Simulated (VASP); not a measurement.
# Ta (Im-3m) in VASP: further runs, part 2 of 2

VASP 6.6.1. The steps go on from the part before.

## 3. Single point, r2SCAN

This run uses another cell than the first one, of 17.97 Å³/atom.

Input file POSCAR:

```
Ta
1.0
   -1.6500757791      1.6500757791      1.6500757791
    1.6500757791     -1.6500757791      1.6500757791
    1.6500757791      1.6500757791     -1.6500757791
Ta
1
Direct
    0.0000000000      0.0000000000      0.0000000000
```

Input file INCAR.step1:

```
PREC = Accurate ; ENCUT = 520
ISMEAR = -1 ; SIGMA = 0.08
LREAL = F ; LASPH = T
NELM = 60 ; NBANDS = 12
GGA = PE ; ALGO = Normal
EDIFF = 1E-4 ; LWAVE = T
LCHARG = F
```

Input file INCAR.step2:

```
PREC = Accurate ; ENCUT = 520
EDIFF = 1E-6 ; ISMEAR = -1
SIGMA = 0.08 ; LREAL = F
LASPH = T ; NELM = 60
ALGO = Normal ; ISIF = 2
LWAVE = F ; LCHARG = T
METAGGA = R2SCAN ; LMIXTAU = T
LELF = T ; LVHAR = T
NBANDS = 12 ; ISTART = 1
```

Input file KPOINTS:

```
Automatic mesh
0
Gamma
  24 24 24
```

Potentials or basis: VASP PAW PBE potentials, release 64 (Ta_pv).

On the command line:

```sh
> cat potpaw_PBE.64/Ta_pv/POTCAR > POTCAR
> cp INCAR.step1 INCAR
> mpirun -np 1 vasp_std > vasp.out
> cp INCAR.step2 INCAR
> mpirun -np 1 vasp_std > vasp.out
```

OUTCAR:

```text
PREC = Accurate
   ENCUT = 520
   EDIFF = 1E-6
   ISMEAR = -1
   LREAL = F
   LASPH = T
   NELM = 60
   ISIF = 2
   METAGGA = R2SCAN
   ISTART = 1

 ion  position               nearest neighbor table
   1  0.000  0.000  0.000-

  LATTYP: Found a body centered cubic cell.
 ALAT       =     3.3001515582

  Lattice vectors:

 A1 = (  -1.6500757791,   1.6500757791,   1.6500757791)
 A2 = (   1.6500757791,  -1.6500757791,   1.6500757791)
 A3 = (   1.6500757791,   1.6500757791,  -1.6500757791)

Analysis of symmetry for initial positions (statically):
=====================================================================
 Subroutine PRICEL returns:
 Original cell was already a primitive cell.

 Routine SETGRP: Setting up the symmetry group for a
 body centered cubic supercell.

 Subroutine GETGRP returns: Found 48 space group operations
 (whereof 48 operations were pure point group operations)
 out of a pool of 48 trial point group operations.

The static configuration has the point symmetry O_h .

Analysis of symmetry for dynamics (positions and initial velocities):
=====================================================================
 Subroutine PRICEL returns:
 Original cell was already a primitive cell.

 Routine SETGRP: Setting up the symmetry group for a
 body centered cubic supercell.

 Subroutine GETGRP returns: Found 48 space group operations
 (whereof 48 operations were pure point group operations)
 out of a pool of 48 trial point group operations.

The dynamic configuration has the point symmetry O_h .

 Subroutine INISYM returns: Found 48 space group operations
 (whereof 48 operations are pure point group operations),
 and found     1 'primitive' translations

----------------------------------------------------------------------------------------

                                     Primitive cell

  volume of cell :      17.9710

  direct lattice vectors                    reciprocal lattice vectors
    -1.650075779  1.650075779  1.650075779     0.000000000  0.303016386  0.303016386
     1.650075779 -1.650075779  1.650075779     0.303016386  0.000000000  0.303016386
     1.650075779  1.650075779 -1.650075779     0.303016386  0.303016386  0.000000000

  length of vectors
     2.858015086  2.858015086  2.858015086     0.428529883  0.428529883  0.428529883

  position of ions in fractional coordinates (direct lattice)
     0.000000000  0.000000000  0.000000000

  ion indices of the primitive-cell ions
   primitive index   ion index
                 1           1

----------------------------------------------------------------------------------------

 KPOINTS: Automatic mesh

Automatic generation of k-mesh.
 Grid dimensions read from file:
 generate k-points for:   24   24   24

 Generating k-lattice:

  Cartesian coordinates                     Fractional coordinates (reciprocal lattice)
     0.000000000  0.012625683  0.012625683     0.041666667  0.000000000  0.000000000
     0.012625683  0.000000000  0.012625683     0.000000000  0.041666667  0.000000000
     0.012625683  0.012625683  0.000000000     0.000000000  0.000000000  0.041666667

  Length of vectors
     0.017855412  0.017855412  0.017855412

  Shift w.r.t. Gamma in fractional coordinates (k-lattice)
     0.000000000  0.000000000  0.000000000

 Subroutine IBZKPT returns following result:
 ===========================================

 Found    413 irreducible k-points:

 Following reciprocal coordinates:
            Coordinates               Weight
  0.000000  0.000000  0.000000      1.000000
  0.041667  0.000000  0.000000     12.000000
  0.083333  0.000000  0.000000     12.000000
  0.125000  0.000000  0.000000     12.000000
  0.166667  0.000000  0.000000     12.000000
  0.208333  0.000000  0.000000     12.000000
[... 16 lines left out ...]
  0.416667  0.041667  0.000000     48.000000
  0.458333  0.041667  0.000000     48.000000
 [... further k-points ...]
   k-points           NKPTS =    413   k-points in BZ     NKDIM =    413   number of bands    NBANDS=     12
   number of dos      NEDOS =    301   number of ions     NIONS =      1
   total plane-waves  NPLWV =  13824
   dimension x,y,z NGX =    24 NGY =   24 NGZ =   24
   dimension x,y,z NGXF=    48 NGYF=   48 NGZF=   48
   ions per type =               1
   NGX,Y,Z   is equivalent  to a cutoff of  13.96, 13.96, 13.96 a.u.
   NGXF,Y,Z  is equivalent  to a cutoff of  27.92, 27.92, 27.92 a.u.
 SYSTEM =  unknown system
   PREC   = accura    normal or accurate (medium, high low for compatibility)
   ISTART =      1    job   : 0-new  1-cont  2-samecut
   ICHARG =      0    charge: 1-file 2-atom 10-const
   ISPIN  =      1    spin polarized calculation?
   LNONCOLLINEAR =      F non collinear calculations
   LSORBIT =      F    spin-orbit coupling
   LASPH  =      T    aspherical Exc in radial PAW
   ENCUT  =  520.0 eV  38.22 Ry    6.18 a.u.   5.31  5.31  5.31*2*pi/ulx,y,z
   NELM   =     60;   NELMIN=  2; NELMDL=  0     # of ELM steps
   EDIFF  = 0.1E-05   stopping-criterion for ELM
   LREAL  =      F    real-space projection
   EDIFFG = 0.1E-04   stopping-criterion for IOM
   NSW    =      0    number of steps for IOM
   IBRION =     -1    ionic relax: 0-MD 1-quasi-New 2-CG
   NFREE  =      0    steps in history (QN), initial steepest desc. (CG)
   ISIF   =      2    stress and relaxation
   ISYM   =      2    0-nonsym 1-usesym 2-fastsym
   POTIM  = 0.5000    time-step for ionic-motion
   TEBEG  =    0.0;   TEEND  =   0.0 temperature during run
   PSTRESS=    0.0 pullay stress
   NELECT =      11.0000    total number of electrons
   NUPDOWN=      -1.0000    fix difference up-down
   EMIN   =  10.00;   EMAX   =-10.00  energy-range for DOS
   EFERMI =   0.00;   METHOD = LEGACY
   ISMEAR =    -1;   SIGMA  =   0.08  broadening in eV -4-tet -1-fermi 0-gaus
   EFERMI_NEDOS =   21; number of points for ismear=-14 and -15
   IALGO  =     38    algorithm
   IMIX   =      4    mixing-type and parameters
     AMIX     =   0.40;   BMIX     =  1.00
     AMIX_MAG =   1.60;   BMIX_MAG =  1.00
  volume/ion in A,a.u.               =      17.97       121.27
  Fermi-wavevector in a.u.,A,eV,Ry     =   1.390001  2.626721 26.287862  1.932103
  Thomas-Fermi vector in A             =   2.513978
   LORBIT       =      0    0 simple, 1 ext, 2 COOP (PROOUT), +10 PAW based schemes
   METAGGA = R2SCAN    functional components
   LHFCALC =     F    Hartree Fock is set to
   AEXX    =    0.0000 exact exchange contribution
   IVDW    =     0    specifies the selected vdW correction
   LEPSILON=     F    determine dielectric tensor
   LRPA    =     F    only Hartree local field effects (RPA)
 non-spin polarized calculation
  energy-cutoff  :      520.00
  volume of cell :       17.97
 maximum number of plane-waves:       496
 NGX is ok and might be reduce to    24

 number of electron      11.0000002 magnetization

 Free energy of the ion-electron system (eV)
  ---------------------------------------------------
  ext. energy  EPLUGINS =         0.00000000
  ---------------------------------------------------
  free energy    TOTEN  =       -48.59187074 eV

  energy without entropy =      -48.56522974  energy(sigma->0) =      -48.57855024

 E-fermi :   5.3432     XC(G=0): -13.7844

 val. band max:        5.3419019303   @ k =  -0.2083   0.2500   0.1250
 cond. band min:       5.3444645629   @ k =  -0.4167   0.4583   0.1667
 fundamental gap:      0.0025626326
 Fermi energy:         5.3432465733

 k-point     1 :       0.0000    0.0000    0.0000
  band No.  band energies     occupation
      1     -28.8691      2.00000
      2     -28.8691      2.00000
      3     -28.8691      2.00000
      4      -2.9950      2.00000
      5       6.1850      0.00005
      6       6.1850      0.00005
      7       6.1850      0.00005
      8       9.6817      0.00000
      9       9.6817      0.00000
     10      17.4656      0.00000
     11      21.1315      0.00000
     12      21.1315      0.00000
[... 331 lines left out ...]
 k-point    24 :       0.4583    0.0417    0.0000
  band No.  band energies     occupation
      1     -30.1019      2.00000
      2     -29.2716      2.00000
      3     -28.8865      2.00000
      4       0.8330      2.00000
      5       3.7888      2.00000
      6       6.6682      0.00000
      7       9.5281      0.00000
      8      10.6660      0.00000
      9      13.4601      0.00000
     10      17.4331      0.00000
     11      17.7366      0.00000
     12      18.0648      0.00000

 [... further k-points ...]

------------------------ aborting loop because EDIFF is reached ----------------------------------------

  FORCE on cell =-STRESS in cart. coord.  units (eV):
  Direction    XX          YY          ZZ          XY          YZ          ZX
  --------------------------------------------------------------------------------------
  -------------------------------------------------------------------------------------
  Total        0.1844477      0.1844477      0.1844477     -0.0000000      0.0000000      0.0000000
  in kB       16.4441744     16.4441744     16.4441744     -0.0000000      0.0000000      0.0000000
  external PRESSURE =      16.4441744 kB  Pullay stress =       0.0000000 kB

 VOLUME and BASIS-vectors are now :
 -----------------------------------------------------------------------------
  energy-cutoff  :      520.00
  volume of cell :       17.97
      direct lattice vectors                 reciprocal lattice vectors
    -1.650075779  1.650075779  1.650075779     0.000000000  0.303016386  0.303016386
     1.650075779 -1.650075779  1.650075779     0.303016386  0.000000000  0.303016386
     1.650075779  1.650075779 -1.650075779     0.303016386  0.303016386  0.000000000

 POSITION                                       TOTAL-FORCE (eV/Angst)
 -----------------------------------------------------------------------------------
      0.00000      0.00000      0.00000         0.000000      0.000000     -0.000000
 -----------------------------------------------------------------------------------
    total drift:                                0.000000      0.000000      0.000000

  FREE ENERGIE OF THE ION-ELECTRON SYSTEM (eV)
  ---------------------------------------------------
  free  energy   TOTEN  =       -48.5918707378 eV

  energy  without entropy=      -48.5652297377  energy(sigma->0) =      -48.57855024
```

OSZICAR.step1:

```text
N       E                     dE             d eps       ncg     rms          rms(c)
DAV:   1     0.617496792893E+02    0.61750E+02   -0.61368E+03  9920   0.875E+02
DAV:   2    -0.112198049349E+02   -0.72969E+02   -0.71117E+02 10984   0.247E+02
DAV:   3    -0.122782484968E+02   -0.10584E+01   -0.10501E+01 11784   0.278E+01
DAV:   4    -0.122810825873E+02   -0.28341E-02   -0.28338E-02 11036   0.160E+00
DAV:   5    -0.122810916081E+02   -0.90209E-05   -0.90215E-05 11340   0.867E-02    0.135E+01
DAV:   6    -0.119296156147E+02    0.35148E+00   -0.28279E-01 11688   0.575E+00    0.661E+00
DAV:   7    -0.118235989774E+02    0.10602E+00   -0.25523E-01 11476   0.508E+00    0.383E-01
DAV:   8    -0.118227041605E+02    0.89482E-03   -0.71847E-03 10828   0.725E-01    0.141E-01
DAV:   9    -0.118226741085E+02    0.30052E-04   -0.13673E-04  9520   0.127E-01
   1 F= -.11822674E+02 E0= -.11808793E+02  d E =-.277616E-01
```

Wall time 8.6 min (1 thread of AMD EPYC 7R43 (Zen 3), shared host); peak memory 0.18 GiB.

Results:

* Free energy: -48.5919 eV
* Pressure: 1.6 GPa
* Band gap on the k mesh: zero (an odd number of electrons rules out a gap without spin polarisation)

Caveat: the PAW data sets were made with another functional, which shifts forces and pressure a little; spin-orbit coupling is left out, which moves the levels of the heavy elements.

## 4. Single point, r2SCAN

This run uses another cell than the first one, of 18.06 Å³/atom.

Input file POSCAR:

```
Ta
1.0
   -1.6527469160      1.6527469160      1.6527469160
    1.6527469160     -1.6527469160      1.6527469160
    1.6527469160      1.6527469160     -1.6527469160
Ta
1
Direct
    0.0000000000      0.0000000000      0.0000000000
```

Input file INCAR.step1:

```
SYSTEM = Ta
ALGO = Normal
EDIFF = 1E-4
ENCUT = 520
GGA = PE
ISMEAR = -1
LASPH = .TRUE.
LCHARG = .FALSE.
LREAL = .FALSE.
LWAVE = .TRUE.
NBANDS = 12
NELM = 100
PREC = Accurate
SIGMA = 0.08
```

Input file INCAR.step2:

```
SYSTEM = Ta
ALGO = Normal
EDIFF = 1E-7
ENCUT = 520
ISIF = 2
ISMEAR = -1
ISTART = 1
LASPH = .TRUE.
LCHARG = .TRUE.
LELF = .TRUE.
LMIXTAU = .TRUE.
LREAL = .FALSE.
LVHAR = .TRUE.
LWAVE = .FALSE.
METAGGA = R2SCAN
NBANDS = 12
NELM = 100
PREC = Accurate
SIGMA = 0.08
```

Input file KPOINTS:

```
k-points
0
G
  24 24 24
  0 0 0
```

Potentials or basis: VASP PAW PBE potentials, release 64 (Ta_pv).

On the command line:

```sh
> cat potpaw_PBE.64/Ta_pv/POTCAR > POTCAR
> cp INCAR.step1 INCAR
> mpirun -np 1 vasp_std > vasp.out
> cp INCAR.step2 INCAR
> mpirun -np 1 vasp_std > vasp.out
```

OUTCAR:

```text
SYSTEM = Ta
   EDIFF = 1E-7
   ENCUT = 520
   ISIF = 2
   ISMEAR = -1
   ISTART = 1
   LASPH = .TRUE.
   LREAL = .FALSE.
   METAGGA = R2SCAN
   NELM = 100
   PREC = Accurate

 ion  position               nearest neighbor table
   1  0.000  0.000  0.000-

  LATTYP: Found a body centered cubic cell.
 ALAT       =     3.3054938320

  Lattice vectors:

 A1 = (  -1.6527469160,   1.6527469160,   1.6527469160)
 A2 = (   1.6527469160,  -1.6527469160,   1.6527469160)
[... 538 lines left out ...]
     11      17.6284      0.00000
     12      17.9983      0.00000

 [... further k-points ...]

------------------------ aborting loop because EDIFF is reached ----------------------------------------

  FORCE on cell =-STRESS in cart. coord.  units (eV):
  Direction    XX          YY          ZZ          XY          YZ          ZX
  --------------------------------------------------------------------------------------
  -------------------------------------------------------------------------------------
  Total        0.0712268      0.0712268      0.0712268      0.0000000     -0.0000000      0.0000000
  in kB        6.3193886      6.3193886      6.3193886      0.0000000     -0.0000000      0.0000000
  external PRESSURE =       6.3193886 kB  Pullay stress =       0.0000000 kB

 VOLUME and BASIS-vectors are now :
 -----------------------------------------------------------------------------
  energy-cutoff  :      520.00
  volume of cell :       18.06
      direct lattice vectors                 reciprocal lattice vectors
    -1.652746916  1.652746916  1.652746916     0.000000000  0.302526657  0.302526657
     1.652746916 -1.652746916  1.652746916     0.302526657  0.000000000  0.302526657
     1.652746916  1.652746916 -1.652746916     0.302526657  0.302526657  0.000000000

 POSITION                                       TOTAL-FORCE (eV/Angst)
 -----------------------------------------------------------------------------------
      0.00000      0.00000      0.00000         0.000000     -0.000000     -0.000000
 -----------------------------------------------------------------------------------
    total drift:                                0.000000      0.000000      0.000000

  FREE ENERGIE OF THE ION-ELECTRON SYSTEM (eV)
  ---------------------------------------------------
  free  energy   TOTEN  =       -48.5925025289 eV

  energy  without entropy=      -48.5656789000  energy(sigma->0) =      -48.57909071
```

OSZICAR.step1:

```text
N       E                     dE             d eps       ncg     rms          rms(c)
DAV:   1     0.617836106160E+02    0.61784E+02   -0.60851E+03  9928   0.873E+02
DAV:   2    -0.112501362493E+02   -0.73034E+02   -0.71148E+02 11096   0.246E+02
DAV:   3    -0.122839197556E+02   -0.10338E+01   -0.10261E+01 11864   0.277E+01
DAV:   4    -0.122866587952E+02   -0.27390E-02   -0.27388E-02 11032   0.158E+00
DAV:   5    -0.122866678080E+02   -0.90128E-05   -0.90134E-05 11312   0.867E-02    0.134E+01
DAV:   6    -0.119318270304E+02    0.35484E+00   -0.28600E-01 11664   0.578E+00    0.654E+00
DAV:   7    -0.118253373276E+02    0.10649E+00   -0.25767E-01 11436   0.509E+00    0.382E-01
DAV:   8    -0.118244721609E+02    0.86517E-03   -0.74793E-03 10904   0.729E-01    0.140E-01
DAV:   9    -0.118244426214E+02    0.29540E-04   -0.13850E-04  9544   0.127E-01
   1 F= -.11824443E+02 E0= -.11810463E+02  d E =-.279588E-01
```

It took 12 min on 1 thread of AMD EPYC 7R43 (Zen 3), shared host; peak memory 0.18 GiB.

Results:

```yaml
Free_energy: -48.5925 eV
Pressure: 0.6 GPa
Band_gap_on_the_k_mesh: zero (an odd number of electrons rules out a gap without spin polarisation)
```

Levels at points of the mesh, in eV from the Fermi level:
| k point | band 3 | band 4 | band 5 | band 6 | band 7 | band 8 | band 9 | band 10 |
| --- | --- | --- | --- | --- | --- | --- | --- | --- |
| (0.00, 0.00, 0.00) | -34.23 | -8.32 | 0.84 | 0.84 | 0.84 | 4.32 | 4.32 | 12.10 |
| (0.50, 0.00, 0.00) | -34.24 | -4.55 | -1.56 | 1.46 | 4.19 | 5.25 | 8.06 | 12.06 |
| (0.50, 0.50, 0.50) | -35.08 | -3.93 | -3.93 | 7.09 | 7.09 | 7.09 | 8.99 | 8.99 |

Caveat: the PAW data sets were made with another functional, which shifts forces and pressure a little; spin-orbit coupling is left out, which moves the levels of the heavy elements.

## 5. Summary

| cell | gap on the mesh (eV) | pressure (GPa) |
| --- | --- | --- |
| a = 2.853 Å, angles 109.5°, 1 atom | none | 2.7 |
| a = 2.858 Å, angles 109.5°, 1 atom | none | 1.6 |
| a = 2.863 Å, angles 109.5°, 1 atom | none | 0.6 |

Alike in all rows: task single point; level r2SCAN; potentials or basis VASP PAW PBE potentials, release 64 (Ta_pv); no spin polarisation; k mesh 24 × 24 × 24; cutoff (eV) 520; smearing fermi-dirac 0.08 eV.

Caveats: the PAW data sets were made with another functional, which shifts forces and pressure a little; spin-orbit coupling is left out, which moves the levels of the heavy elements.

Absolute energies hang on the potentials; compare differences alone.
